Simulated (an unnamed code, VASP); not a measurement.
# Two plane-wave programs on P

```
P
1.0
     0.00000    2.74114    2.74114
     2.74114    0.00000    2.74114
     2.74114    2.74114    0.00000
P
2
Cartesian
  0.0000 0.0000 0.0000
  1.3706 1.3706 1.3706
```

Alike in both runs: functional PBE; k mesh 18 × 18 × 18; occupations gaussian, width 0.1 eV; no spin polarisation.

The unnamed code relaxed the structure, and its values are those at the end. VASP's run is a single point on that final structure, the one shown.

```csv
,VASP,unnamed code
version,VASP 6.6.1,unnamed code
potentials or method,"VASP PAW PBE potentials, release 64 (P)","scalar-relativistic, plane waves, PAW"
plane-wave cutoff (eV),520,420
valence electrons in the cell,10,10
```

The unnamed code gave:

```
gap on the k mesh at the Fermi level (eV) : none
pressure (GPa)                            : 0.0
```

**Question.** Which values does VASP return?

**Answer.** gap on the k mesh at the Fermi level (eV): none; pressure (GPa): -0.1.

A gap of «none» marks a metal or a gap that the smearing closes.
